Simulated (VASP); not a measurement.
MgO: single point with r2SCAN

MgO:

```
Mg O
1.0
     2.62335    0.00000    0.00000
     0.00000    2.62335    0.00000
     0.00000    0.00000    2.62335
Mg O
1 1
Direct
  0.00000 0.00000 0.00000
  0.50000 0.50000 0.50000
```

```json
{
 "Program": "VASP 6.6.1",
 "Task": "single point",
 "Functional": "r2SCAN",
 "Potentials or basis": "VASP PAW PBE potentials, release 64 (Mg_sv, O)",
 "Cutoff": "920 eV",
 "k mesh": "6 × 6 × 6",
 "Occupations": "fermi-dirac, width 0.2 eV",
 "Spin": "no spin polarisation",
 "Dipole correction": "no",
 "Further INCAR settings": "ALGO = Normal; EDIFF = 1e-06; NBANDS = 15"
}
```

```json
{"Pressure": "0.7 GPa", "Band gap on the k mesh": "3.51 eV (least direct gap 4.57 eV)"}
```

Levels at points of the mesh, in eV from the valence-band top:
| k point | band 4 | band 5 | band 6 | band 7 | band 8 | band 9 | band 10 | band 11 | band 12 | band 13 |
| --- | --- | --- | --- | --- | --- | --- | --- | --- | --- | --- |
| (0.00, 0.00, 0.00) | -42.67 | -19.57 | -1.05 | -1.05 | -1.05 | 3.51 | 11.49 | 11.49 | 22.04 | 22.04 |
| (0.50, 0.00, 0.00) | -42.66 | -18.33 | -6.59 | -0.59 | -0.59 | 8.07 | 10.71 | 15.85 | 18.54 | 19.37 |
| (0.50, 0.50, 0.00) | -42.65 | -17.48 | -4.83 | -4.83 | 0.00 | 5.95 | 13.53 | 13.53 | 14.48 | 20.54 |
| (0.50, 0.50, 0.50) | -42.76 | -16.61 | -3.79 | -3.79 | -3.79 | 8.48 | 8.48 | 8.48 | 18.17 | 20.44 |

It took 40 s on 1 thread of AMD EPYC 7R13 Processor (Zen 3), with other jobs on the host, peak memory 0.14 GiB.

Caveat: the structure was generated, so it needn't be the stable form of MgO; the PAW data sets were made with another functional, which shifts forces and pressure a little. A k mesh can miss the band edges.
